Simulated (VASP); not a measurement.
# Ca (Fm-3m) in VASP: a series of runs

The runs below take Ca through single point, with PBE.

All numbers are computed with VASP 6.6.1; they aren't measurements. Logs are shortened: lines on timing, memory, paths and dates and some standing lists are left out, and cuts for length are marked.

### Step 1. The cell of the first run

Symmetry: Fm-3m, No. 225, cubic system. Conventional cell: a = 5.412 Å, b = 5.412 Å, c = 5.412 Å, α = 90.00°, β = 90.00°, γ = 90.00°. Within 5.0 Å of Ca (site symmetry m-3m) lie 12 Ca at 3.83 Å.

### Step 2. Single point, PBE (volume scaled by 0.9405)

Contents of INCAR:

```
SYSTEM = Ca
ALGO = Normal
EDIFF = 1E-6
ENCUT = 520
GGA = PE
ISIF = 2
ISMEAR = -1
LASPH = .True.
LCHARG = .False.
LREAL = .False.
LWAVE = .False.
NBANDS = 11
NELM = 60
PREC = Accurate
SIGMA = 0.03
```

Contents of KPOINTS:

```
k-points
0
Gamma
  11 11 11
  0 0 0
```

Contents of POSCAR:

```
Ca
1.0
    0.0000000000      2.7062294996      2.7062294996
    2.7062294996      0.0000000000      2.7062294996
    2.7062294996      2.7062294996      0.0000000000
Ca
1
Direct
    0.0000000000      0.0000000000      0.0000000000
```

Potentials or basis: VASP PAW PBE potentials, release 64 (Ca_sv).

Run with:

```
> cat potpaw_PBE.64/Ca_sv/POTCAR > POTCAR
> mpirun -np 1 vasp_std > vasp.out
```

OUTCAR:

```text
SYSTEM = Ca
   EDIFF = 1E-6
   ENCUT = 520
   GGA = PE
   ISIF = 2
   ISMEAR = -1
   LASPH = .True.
   LREAL = .False.
   NELM = 60
   PREC = Accurate

 ion  position               nearest neighbor table
   1  0.000  0.000  0.000-

  LATTYP: Found a face centered cubic cell.
 ALAT       =     5.4124589992

  Lattice vectors:

 A1 = (   0.0000000000,   2.7062294996,   2.7062294996)
 A2 = (   2.7062294996,   0.0000000000,   2.7062294996)
 A3 = (   2.7062294996,   2.7062294996,   0.0000000000)

Analysis of symmetry for initial positions (statically):
=====================================================================
 Subroutine PRICEL returns:
 Original cell was already a primitive cell.

 Routine SETGRP: Setting up the symmetry group for a
 face centered cubic supercell.

 Subroutine GETGRP returns: Found 48 space group operations
 (whereof 48 operations were pure point group operations)
 out of a pool of 48 trial point group operations.

The static configuration has the point symmetry O_h .

Analysis of symmetry for dynamics (positions and initial velocities):
=====================================================================
 Subroutine PRICEL returns:
 Original cell was already a primitive cell.

 Routine SETGRP: Setting up the symmetry group for a
 face centered cubic supercell.

 Subroutine GETGRP returns: Found 48 space group operations
 (whereof 48 operations were pure point group operations)
 out of a pool of 48 trial point group operations.

The dynamic configuration has the point symmetry O_h .

 Subroutine INISYM returns: Found 48 space group operations
 (whereof 48 operations are pure point group operations),
 and found     1 'primitive' translations

----------------------------------------------------------------------------------------

                                     Primitive cell

  volume of cell :      39.6391

  direct lattice vectors                    reciprocal lattice vectors
     0.000000000  2.706229500  2.706229500    -0.184758905  0.184758905  0.184758905
     2.706229500  0.000000000  2.706229500     0.184758905 -0.184758905  0.184758905
     2.706229500  2.706229500  0.000000000     0.184758905  0.184758905 -0.184758905

  length of vectors
     3.827186461  3.827186461  3.827186461     0.320011811  0.320011811  0.320011811

  position of ions in fractional coordinates (direct lattice)
     0.000000000  0.000000000  0.000000000

  ion indices of the primitive-cell ions
   primitive index   ion index
                 1           1

----------------------------------------------------------------------------------------

 KPOINTS: k-points

Automatic generation of k-mesh.
 Grid dimensions read from file:
 generate k-points for:   11   11   11

 Generating k-lattice:

  Cartesian coordinates                     Fractional coordinates (reciprocal lattice)
    -0.016796264  0.016796264  0.016796264     0.090909091  0.000000000  0.000000000
     0.016796264 -0.016796264  0.016796264     0.000000000  0.090909091  0.000000000
     0.016796264  0.016796264 -0.016796264     0.000000000  0.000000000  0.090909091

  Length of vectors
     0.029091983  0.029091983  0.029091983

  Shift w.r.t. Gamma in fractional coordinates (k-lattice)
     0.000000000  0.000000000  0.000000000

 Subroutine IBZKPT returns following result:
 ===========================================

 Found     56 irreducible k-points:

 Following reciprocal coordinates:
            Coordinates               Weight
  0.000000  0.000000  0.000000      1.000000
  0.090909  0.000000  0.000000      8.000000
  0.181818  0.000000  0.000000      8.000000
  0.272727  0.000000  0.000000      8.000000
  0.363636  0.000000  0.000000      8.000000
  0.454545  0.000000  0.000000      8.000000
[... 16 lines left out ...]
 -0.272727  0.181818  0.000000     24.000000
 -0.181818  0.181818  0.000000     12.000000
 [... further k-points ...]
   k-points           NKPTS =     56   k-points in BZ     NKDIM =     56   number of bands    NBANDS=     11
   number of dos      NEDOS =    301   number of ions     NIONS =      1
   total plane-waves  NPLWV =  21952
   dimension x,y,z NGX =    28 NGY =   28 NGZ =   28
   dimension x,y,z NGXF=    56 NGYF=   56 NGZF=   56
   ions per type =               1
   NGX,Y,Z   is equivalent  to a cutoff of  12.16, 12.16, 12.16 a.u.
   NGXF,Y,Z  is equivalent  to a cutoff of  24.33, 24.33, 24.33 a.u.
 SYSTEM =  Ca
   PREC   = accura    normal or accurate (medium, high low for compatibility)
   ISTART =      0    job   : 0-new  1-cont  2-samecut
   ICHARG =      2    charge: 1-file 2-atom 10-const
   ISPIN  =      1    spin polarized calculation?
   LNONCOLLINEAR =      F non collinear calculations
   LSORBIT =      F    spin-orbit coupling
   LASPH  =      T    aspherical Exc in radial PAW
   ENCUT  =  520.0 eV  38.22 Ry    6.18 a.u.   7.12  7.12  7.12*2*pi/ulx,y,z
   NELM   =     60;   NELMIN=  2; NELMDL= -5     # of ELM steps
   EDIFF  = 0.1E-05   stopping-criterion for ELM
   LREAL  =      F    real-space projection
   EDIFFG = 0.1E-04   stopping-criterion for IOM
   NSW    =      0    number of steps for IOM
   IBRION =     -1    ionic relax: 0-MD 1-quasi-New 2-CG
   NFREE  =      0    steps in history (QN), initial steepest desc. (CG)
   ISIF   =      2    stress and relaxation
   ISYM   =      2    0-nonsym 1-usesym 2-fastsym
   POTIM  = 0.5000    time-step for ionic-motion
   TEBEG  =    0.0;   TEEND  =   0.0 temperature during run
   PSTRESS=    0.0 pullay stress
   NELECT =      10.0000    total number of electrons
   NUPDOWN=      -1.0000    fix difference up-down
   EMIN   =  10.00;   EMAX   =-10.00  energy-range for DOS
   EFERMI =   0.00;   METHOD = LEGACY
   ISMEAR =    -1;   SIGMA  =   0.03  broadening in eV -4-tet -1-fermi 0-gaus
   EFERMI_NEDOS =   21; number of points for ismear=-14 and -15
   IALGO  =     38    algorithm
   IMIX   =      4    mixing-type and parameters
     AMIX     =   0.40;   BMIX     =  1.00
     AMIX_MAG =   1.60;   BMIX_MAG =  1.00
  volume/ion in A,a.u.               =      39.64       267.50
  Fermi-wavevector in a.u.,A,eV,Ry     =   1.034428  1.954785 14.558792  1.070041
  Thomas-Fermi vector in A             =   2.168723
   LORBIT       =      0    0 simple, 1 ext, 2 COOP (PROOUT), +10 PAW based schemes
   GGA     = PE    functional components
   LHFCALC =     F    Hartree Fock is set to
   AEXX    =    0.0000 exact exchange contribution
   IVDW    =     0    specifies the selected vdW correction
   LEPSILON=     F    determine dielectric tensor
   LRPA    =     F    only Hartree local field effects (RPA)
 non-spin polarized calculation
  energy-cutoff  :      520.00
  volume of cell :       39.64
 maximum number of plane-waves:      1079
   NGX = 15   NGY = 15   NGZ = 15

 number of electron      10.0000000 magnetization

 Free energy of the ion-electron system (eV)
  ---------------------------------------------------
  ext. energy  EPLUGINS =         0.00000000
  ---------------------------------------------------
  free energy    TOTEN  =        -1.92234378 eV

  energy without entropy =       -1.91814671  energy(sigma->0) =       -1.92024524

 E-fermi :   2.2133     XC(G=0):  -7.9317

 val. band max:        2.2064897857   @ k =  -0.3636   0.3636   0.0909
 cond. band min:       2.2343897471   @ k =  -0.3636   0.3636   0.0000
 fundamental gap:      0.0278999614
 Fermi energy:         2.2133357414

 k-point     1 :       0.0000    0.0000    0.0000
  band No.  band energies     occupation
      1     -39.6589      2.00000
      2     -20.5666      2.00000
      3     -20.5666      2.00000
      4     -20.5666      2.00000
      5      -1.9220      2.00000
      6       4.6354      0.00000
      7       4.6354      0.00000
      8       4.6354      0.00000
      9       5.7868      0.00000
     10       5.7868      0.00000
     11      11.6087      0.00000

 k-point     2 :       0.0909    0.0000    0.0000
  band No.  band energies     occupation
      1     -39.6575      2.00000
      2     -20.5806      2.00000
      3     -20.5685      2.00000
      4     -20.5685      2.00000
      5      -1.7730      2.00000
      6       4.4735      0.00000
      7       4.6919      0.00000
      8       4.6919      0.00000
      9       5.7374      0.00000
     10       5.7374      0.00000
     11      11.7952      0.00000

 k-point     3 :       0.1818    0.0000    0.0000
  band No.  band energies     occupation
      1     -39.6536      2.00000
      2     -20.6182      2.00000
      3     -20.5735      2.00000
      4     -20.5735      2.00000
      5      -1.3395      2.00000
      6       4.0627      0.00000
      7       4.7891      0.00000
      8       4.7891      0.00000
      9       5.6905      0.00000
     10       5.6905      0.00000
     11      11.1067      0.00000

 k-point     4 :       0.2727    0.0000    0.0000
  band No.  band energies     occupation
      1     -39.6485      2.00000
      2     -20.6668      2.00000
      3     -20.5802      2.00000
      4     -20.5802      2.00000
      5      -0.6631      2.00000
      6       3.5256      0.00000
      7       4.7537      0.00000
      8       4.7537      0.00000
      9       5.8641      0.00000
     10       5.8641      0.00000
     11       9.6921      0.00000

 k-point     5 :       0.3636    0.0000    0.0000
  band No.  band energies     occupation
      1     -39.6438      2.00000
      2     -20.7110      2.00000
      3     -20.5862      2.00000
      4     -20.5862      2.00000
      5       0.1768      2.00000
      6       2.9171      0.00000
      7       4.6185      0.00000
      8       4.6185      0.00000
      9       6.2123      0.00000
     10       6.2123      0.00000
     11       8.5438      0.00000
[... 211 lines left out ...]
 k-point    21 :      -0.4545    0.1818    0.0000
  band No.  band energies     occupation
      1     -39.6385      2.00000
      2     -20.7231      2.00000
      3     -20.6241      2.00000
      4     -20.6003      2.00000
      5       1.6664      2.00000
      6       2.1593      1.71645
      7       3.9335      0.00000
      8       4.8701      0.00000
      9       6.4810      0.00000
     10       6.7395      0.00000
     11       7.5813      0.00000

 k-point    22 :      -0.3636    0.1818    0.0000
  band No.  band energies     occupation
      1     -39.6394      2.00000
      2     -20.7147      2.00000
      3     -20.6276      2.00000
      4     -20.5943      2.00000
      5       1.1799      2.00000
      6       2.6091      0.00000
      7       3.9069      0.00000
      8       4.8721      0.00000
      9       6.1256      0.00000
     10       6.8347      0.00000
     11       7.9997      0.00000

 k-point    23 :      -0.2727    0.1818    0.0000
  band No.  band energies     occupation
      1     -39.6425      2.00000
      2     -20.6912      2.00000
      3     -20.6221      2.00000
      4     -20.5862      2.00000
      5       0.3314      2.00000
      6       3.1939      0.00000
      7       4.0291      0.00000
      8       4.9786      0.00000
      9       5.6598      0.00000
     10       6.6705      0.00000
     11       8.9914      0.00000

 k-point    24 :      -0.1818    0.1818    0.0000
  band No.  band energies     occupation
      1     -39.6468      2.00000
      2     -20.6624      2.00000
      3     -20.6068      2.00000
      4     -20.5786      2.00000
      5      -0.4369      2.00000
      6       3.5696      0.00000
      7       4.3654      0.00000
      8       5.1676      0.00000
      9       5.2431      0.00000
     10       6.3120      0.00000
     11      10.1173      0.00000

 [... further k-points ...]

------------------------ aborting loop because EDIFF is reached ----------------------------------------

  FORCE on cell =-STRESS in cart. coord.  units (eV):
  Direction    XX          YY          ZZ          XY          YZ          ZX
  --------------------------------------------------------------------------------------
  -------------------------------------------------------------------------------------
  Total        0.2948616      0.2948616      0.2948616      0.0000000     -0.0000000      0.0000000
  in kB       11.9180411     11.9180411     11.9180411      0.0000000     -0.0000000      0.0000000
  external PRESSURE =      11.9180411 kB  Pullay stress =       0.0000000 kB

 VOLUME and BASIS-vectors are now :
 -----------------------------------------------------------------------------
  energy-cutoff  :      520.00
  volume of cell :       39.64
      direct lattice vectors                 reciprocal lattice vectors
     0.000000000  2.706229500  2.706229500    -0.184758905  0.184758905  0.184758905
     2.706229500  0.000000000  2.706229500     0.184758905 -0.184758905  0.184758905
     2.706229500  2.706229500  0.000000000     0.184758905  0.184758905 -0.184758905

 POSITION                                       TOTAL-FORCE (eV/Angst)
 -----------------------------------------------------------------------------------
      0.00000      0.00000      0.00000         0.000000      0.000000      0.000000
 -----------------------------------------------------------------------------------
    total drift:                               -0.000000     -0.000000     -0.000000

  FREE ENERGIE OF THE ION-ELECTRON SYSTEM (eV)
  ---------------------------------------------------
  free  energy   TOTEN  =        -1.9223437769 eV

  energy  without entropy=       -1.9181467122  energy(sigma->0) =       -1.92024524
```

Wall time 13 s (1 thread of Intel Xeon Platinum 8259CL at 2.50GHz (Skylake/Cascade Lake), shared host); peak memory 0.16 GiB.

Results:

- Free energy: -1.9223 eV
- Pressure: 1.2 GPa
- Band gap on the k mesh: zero (band 5 reaches 2.33 eV, above the bottom of band 6 at 2.14 eV)

### Step 3. Single point, PBE (volume scaled by 0.97)

Contents of INCAR:

```
  ALGO = Normal
  EDIFF = 1E-7
  ENCUT = 520
  GGA = PE
  ISIF = 2
  ISMEAR = -1
  LASPH = T
  LCHARG = F
  LREAL = F
  LWAVE = F
  NBANDS = 11
  NELM = 80
  PREC = Accurate
  SIGMA = 0.03
```

Contents of KPOINTS:

```
k-points
0
Gamma
  11 11 11
```

Contents of POSCAR:

```
Ca
1.0
    0.0000000000      2.7342335122      2.7342335122
    2.7342335122      0.0000000000      2.7342335122
    2.7342335122      2.7342335122      0.0000000000
Ca
1
Direct
    0.0000000000      0.0000000000      0.0000000000
```

Potentials or basis: VASP PAW PBE potentials, release 64 (Ca_sv).

Run with:

```
> cat potpaw_PBE.64/Ca_sv/POTCAR > POTCAR
> mpirun -np 1 vasp_std > vasp.out
```

Run time: 23 s. Hardware: 1 thread of Intel Xeon Platinum 8259CL at 2.50GHz (Skylake/Cascade Lake), shared host; peak memory 0.17 GiB.

Results (log left out):

```
Free energy            : -1.9294 eV
Pressure               : 0.6 GPa
Band gap on the k mesh : zero (band 5 reaches 2.22 eV, above the bottom of band 6 at 1.99 eV)
```

Levels at points of the mesh, in eV from the Fermi level:
```
           k point  band 3  band 4  band 5  band 6  band 7  band 8
(0.00, 0.00, 0.00)  -22.86  -22.86   -4.08    2.38    2.38    2.38
```

(Part 1 of 2 ends here.)
